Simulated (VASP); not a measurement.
# ScWSe2O2 (C2/m) in VASP: relaxation of cell and atoms with PBE

Aim: the relaxation of cell and atoms of ScWSe2O2 with PBE.

Program: VASP 6.6.1. These are calculated values, not measurements. Logs are shortened: lines on timing, memory, paths and dates and some standing lists are left out, and cuts for length are marked.

## (1) The cell of the first run

The structure is monoclinic, space group C2/m (No. 12). Conventional cell: a = 7.144 Å, b = 7.758 Å, c = 4.382 Å, α = 90.00°, β = 91.39°, γ = 90.00°. Sc (site symmetry 2/m) has 2 Se at 2.19 Å and 4 O at 2.64 Å within 2.9 Å. W (site symmetry 2/m) has 2 Se at 2.19 Å within 2.9 Å. Se (site symmetry 2/m) has 2 Sc at 2.19 Å within 2.9 Å. Within 2.9 Å of Se (site symmetry 2/m) lie 2 W at 2.19 Å and 4 O at 2.64 Å. O (site symmetry -1) has 6 Se at 2.64 to 3.46 Å and 2 Sc at 2.64 Å and 4 W at 3.40 to 3.46 Å and 2 O at 3.57 Å within 3.6 Å.

The cell was generated, and may not be a known phase.

## (2) Relaxation of cell and atoms, PBE

Contents of INCAR:

```
SYSTEM = ScWSe2O2
ALGO     = Normal         ! electronic algorithm
EDIFF    = 1E-7           ! SCF threshold, eV
EDIFFG   = -0.08          ! ionic threshold
ENCUT    = 600            ! plane-wave cutoff, eV
GGA      = PE             ! functional
GGA_COMPAT= .FALSE.      
IBRION   = 2              ! ionic algorithm
ISIF     = 3              ! what is computed and relaxed
ISMEAR   = 0              ! smearing method
LASPH    = .TRUE.         ! aspherical terms in the spheres
LCHARG   = .FALSE.        ! write CHGCAR
LREAL    = .FALSE.        ! projectors in reciprocal space
LWAVE    = .FALSE.        ! write WAVECAR
NELM     = 120            ! most SCF steps
NELMIN   = 4            
NSW      = 36             ! ionic steps
PREC     = Accurate       ! precision mode
SIGMA    = 0.15           ! smearing width, eV
```

Contents of KPOINTS:

```
k-points
0
G
  2 2 3
  0 0 0
```

Contents of POSCAR:

```
ScWSe2O2
1.0
    3.5720182400     -3.8788322500      0.0000000000
    3.5720182400      3.8788322500      0.0000000000
   -0.1062442400      0.0000000000      4.3808410800
Sc W Se O
1 1 2 2
Direct
    0.0000000000      0.0000000000      0.5000000000
    0.5000000000      0.5000000000      0.0000000000
    0.0000000000      0.0000000000      0.0000000000
    0.5000000000      0.5000000000      0.5000000000
    0.0000000000      0.5000000000      0.5000000000
    0.5000000000      0.0000000000      0.5000000000
```

Potentials or basis: VASP PAW PBE potentials, release 64 (Sc_sv, W_sv, Se, O).

Launch:

```sh
> cat potpaw_PBE.64/Sc_sv/POTCAR potpaw_PBE.64/W_sv/POTCAR potpaw_PBE.64/Se/POTCAR potpaw_PBE.64/O/POTCAR > POTCAR
> mpirun -np 1 vasp_std > vasp.out
```

OUTCAR:

```text
SYSTEM = ScWSe2O2
   EDIFF = 1E-7
   EDIFFG = -0.08
   ENCUT = 600
   GGA = PE
   IBRION = 2
   ISIF = 3
   ISMEAR = 0
   LASPH = .TRUE.
   LREAL = .FALSE.
   NELM = 120
   NELMIN = 4
   NSW = 36
   PREC = Accurate

 ion  position               nearest neighbor table
   1  0.000  0.000  0.500-   3 2.19   3 2.19   6 2.64   5 2.64   5 2.64   6 2.64
   2  0.500  0.500  0.000-   4 2.19   4 2.19
   3  0.000  0.000  0.000-   1 2.19   1 2.19
   4  0.500  0.500  0.500-   2 2.19   2 2.19
   5  0.000  0.500  0.500-   1 2.64   1 2.64
   6  0.500  0.000  0.500-   1 2.64   1 2.64

  LATTYP: Found a base centered monoclinic cell.
 ALAT       =     7.1440364800
 B/A-ratio  =     1.0858937411
 C/A-ratio  =     0.6133968131
 COS(beta)  =    -0.0242448899

  Lattice vectors:

 A1 = (   3.5720182400,  -3.8788322500,   0.0000000000)
 A2 = (   3.5720182400,   3.8788322500,   0.0000000000)
 A3 = (  -0.1062442400,   0.0000000000,   4.3808410800)

Analysis of symmetry for initial positions (statically):
=====================================================================
 Subroutine PRICEL returns:
 Original cell was already a primitive cell.

 Routine SETGRP: Setting up the symmetry group for a
 base centered monoclinic supercell.

 Subroutine GETGRP returns: Found  4 space group operations
 (whereof  4 operations were pure point group operations)
 out of a pool of  4 trial point group operations.

The static configuration has the point symmetry C_2h.

Analysis of symmetry for dynamics (positions and initial velocities):
=====================================================================
 Subroutine PRICEL returns:
 Original cell was already a primitive cell.

 Routine SETGRP: Setting up the symmetry group for a
 base centered monoclinic supercell.

 Subroutine GETGRP returns: Found  4 space group operations
 (whereof  4 operations were pure point group operations)
 out of a pool of  4 trial point group operations.

The dynamic configuration has the point symmetry C_2h.

 Subroutine INISYM returns: Found  4 space group operations
 (whereof  4 operations are pure point group operations),
 and found     1 'primitive' translations

----------------------------------------------------------------------------------------

                                     Primitive cell

[... 94 lines left out ...]
   ISMEAR =     0;   SIGMA  =   0.15  broadening in eV -4-tet -1-fermi 0-gaus
   EFERMI_NEDOS =   21; number of points for ismear=-14 and -15
   IALGO  =     38    algorithm
   IMIX   =      4    mixing-type and parameters
     AMIX     =   0.40;   BMIX     =  1.00
     AMIX_MAG =   1.60;   BMIX_MAG =  1.00
  volume/ion in A,a.u.               =      20.23       136.54
  Fermi-wavevector in a.u.,A,eV,Ry     =   1.209872  2.286327 19.916080  1.463791
  Thomas-Fermi vector in A             =   2.345436
   LORBIT       =      0    0 simple, 1 ext, 2 COOP (PROOUT), +10 PAW based schemes
   GGA     = PE    functional components
   LHFCALC =     F    Hartree Fock is set to
   AEXX    =    0.0000 exact exchange contribution
   IVDW    =     0    specifies the selected vdW correction
   LEPSILON=     F    determine dielectric tensor
   LRPA    =     F    only Hartree local field effects (RPA)
 conjugate gradient relaxation of ions
 non-spin polarized calculation
 Gauss-broadening in eV      SIGMA  =   0.15
  energy-cutoff  :      600.00
  volume of cell :      121.40
 maximum number of plane-waves:      4083
   NGX = 21   NGY = 21   NGZ = 17

--------------------------------------- Ionic step        1  -------------------------------------------

 number of electron      48.9999993 magnetization

 Free energy of the ion-electron system (eV)
  ---------------------------------------------------
  ext. energy  EPLUGINS =         0.00000000
  ---------------------------------------------------
  free energy    TOTEN  =       -31.51882400 eV

  energy without entropy =      -31.42360859  energy(sigma->0) =      -31.47121630

------------------------ aborting loop because EDIFF is reached ----------------------------------------

  FORCE on cell =-STRESS in cart. coord.  units (eV):
  Direction    XX          YY          ZZ          XY          YZ          ZX
  --------------------------------------------------------------------------------------
  -------------------------------------------------------------------------------------
  Total      -12.8129970    -13.8614180     46.0424179      0.0000000      0.0000000     -1.3958335
  in kB     -169.1060501   -182.9431198    607.6682482      0.0000000      0.0000000    -18.4222229
  external PRESSURE =      85.2063594 kB  Pullay stress =       0.0000000 kB
[... 67 lines left out ...]
--------------------------------------- Ionic step        3  -------------------------------------------

 number of electron      48.9999992 magnetization

 E-fermi :   2.4941     XC(G=0):  -9.5462

 val. band max:        2.4926751842   @ k =   0.5000   0.0000   0.3333
 cond. band min:       2.5036386356   @ k =   0.5000   0.5000   0.0000
 fundamental gap:      0.0109634514
 Fermi energy:         2.4941141220

 k-point     1 :       0.0000    0.0000    0.0000
  band No.  band energies     occupation
      1     -72.4703      2.00000
      2     -47.8124      2.00000
      3     -36.6262      2.00000
      4     -36.5731      2.00000
      5     -36.4624      2.00000
      6     -26.3909      2.00000
[... 214 lines left out ...]
  FREE ENERGIE OF THE ION-ELECTRON SYSTEM (eV)
  ---------------------------------------------------
  free  energy   TOTEN  =       -35.6516838883 eV

  energy  without entropy=      -35.5091443183  energy(sigma->0) =      -35.58041410

[... ionic steps 4 to 11 ...]

--------------------------------------- Ionic step       12  -------------------------------------------

 number of electron      49.0000007 magnetization

------------------------ aborting loop because EDIFF is reached ----------------------------------------
[... 75 lines left out ...]
--------------------------------------- Ionic step       14  -------------------------------------------

 number of electron      49.0000010 magnetization

 Free energy of the ion-electron system (eV)
  ---------------------------------------------------
  ext. energy  EPLUGINS =         0.00000000
  ---------------------------------------------------
  free energy    TOTEN  =       -38.31701117 eV

  energy without entropy =      -38.21526814  energy(sigma->0) =      -38.26613966

 E-fermi :   5.4884     XC(G=0): -10.9196

 val. band max:        5.4799508783   @ k =   0.5000   0.5000   0.0000
 cond. band min:       5.4916684314   @ k =   0.5000   0.0000   0.0000
 fundamental gap:      0.0117175531
 Fermi energy:         5.4884371970

 k-point     1 :       0.0000    0.0000    0.0000
  band No.  band energies     occupation
      1     -69.2199      2.00000
      2     -44.2298      2.00000
      3     -33.4313      2.00000
      4     -33.4306      2.00000
      5     -33.1616      2.00000
      6     -22.9280      2.00000
[... 214 lines left out ...]
  FREE ENERGIE OF THE ION-ELECTRON SYSTEM (eV)
  ---------------------------------------------------
  free  energy   TOTEN  =       -38.3170111748 eV

  energy  without entropy=      -38.2152681392  energy(sigma->0) =      -38.26613966

 reached required accuracy - stopping structural energy minimisation
```

CONTCAR:

```text
ScWSe2O2
   1.00000000000000
     3.0589417986802108   -3.0700728998238280    0.0222848059529266
     3.0589417986802108    3.0700728998238280    0.0222848059529266
    -0.0375820906252935    0.0000000000000000    5.1712773439955981
  Sc              W               Se              O
     1     1     2     2
Direct
     0.0000000000000000    0.0000000000000000    0.5000000000000000
     0.5000000000000000    0.5000000000000000    0.0000000000000000
     0.0000000000000000    0.0000000000000000    0.0000000000000000
     0.5000000000000000    0.5000000000000000    0.5000000000000000
     1.0000000000000000    0.5000000000000000    0.5000000000000000
     0.5000000000000000    0.0000000000000000    0.5000000000000000

  0.00000000E+00  0.00000000E+00  0.00000000E+00
  0.00000000E+00  0.00000000E+00  0.00000000E+00
  0.00000000E+00  0.00000000E+00  0.00000000E+00
  0.00000000E+00  0.00000000E+00  0.00000000E+00
  0.00000000E+00  0.00000000E+00  0.00000000E+00
  0.00000000E+00  0.00000000E+00  0.00000000E+00
```

Wall time 7.7 min (1 thread of Intel Xeon 8481C, shared host); peak memory 0.29 GiB.

Results:

```yaml
Free_energy: -38.3170 eV
Relaxed_volume: 16.19 Å³/atom
Relaxed_cell: a = 4.334 Å, b = 4.334 Å, c = 5.171 Å, α = 90.00°, β = 90.00°, γ = 90.21°
Space_group_after_relaxing_to_0.1_Å: P4/mmm (No. 123)
Energy_gained_by_relaxing: 1133.0 meV/atom
Ionic_steps: 14
Pressure_after_relaxing: -0.1 GPa
Band_gap_on_the_k_mesh: zero (an odd number of electrons rules out a gap without spin polarisation)
```

The path:
```csv
step,energy change (eV),largest force (eV/Å),pressure (GPa),volume (Å³)
1,0.0000,0.0000,8.52,121.40
2,-3.9134,0.0000,-18.68,132.56
3,-4.1329,0.0000,-17.51,129.69
4,-6.4941,0.0000,2.24,96.24
5,-6.6260,0.0000,-3.83,100.93
6,-6.7796,0.0000,0.16,97.05
7,-6.7830,0.0000,-0.48,97.51
8,-6.7858,0.0000,0.23,96.92
9,-6.7859,0.0000,0.45,96.74
10,-6.7885,0.0000,0.37,96.81
11,-6.7940,0.0000,0.12,96.99
12,-6.7934,0.0000,-0.26,97.28
13,-6.7958,0.0000,-0.08,97.14
14,-6.7982,0.0000,-0.06,97.13
```

Final structure:
```
Sc W Se O
1.0
     3.05894   -3.07007    0.02228
     3.05894    3.07007    0.02228
    -0.03758    0.00000    5.17128
Sc W Se O
1 1 2 2
Direct
  0.00000 0.00000 0.50000
  0.50000 0.50000 0.00000
  0.00000 0.00000 0.00000
  0.50000 0.50000 0.50000
  0.00000 0.50000 0.50000
  0.50000 0.00000 0.50000
```

Levels at points of the mesh, in eV from the Fermi level:
| k point | band 21 | band 22 | band 23 | band 24 | band 25 | band 26 | band 27 | band 28 | band 29 |
| --- | --- | --- | --- | --- | --- | --- | --- | --- | --- |
| (0.00, 0.00, 0.00) | -1.73 | -1.05 | -0.68 | -0.67 | -0.51 | -0.40 | -0.26 | 1.03 | 1.65 |
| (0.50, 0.00, 0.00) | -1.44 | -1.29 | -0.38 | 0.00 | 0.24 | 0.54 | 1.35 | 1.62 | 2.58 |
| (0.50, 0.50, 0.00) | -2.36 | -2.26 | -0.46 | -0.44 | -0.01 | 0.23 | 0.23 | 0.26 | 0.49 |

Caveat: the k points lie up to 0.72 Å⁻¹ apart in the final cell, too coarse for converged energies and pressures of a metal; the volume moved by over 15 % at a fixed basis, so the end points are rough; spin-orbit coupling is left out, which moves the levels of the heavy elements; an odd number of electrons without spin polarisation forces a metal; a magnetic or distorted state may lie lower.
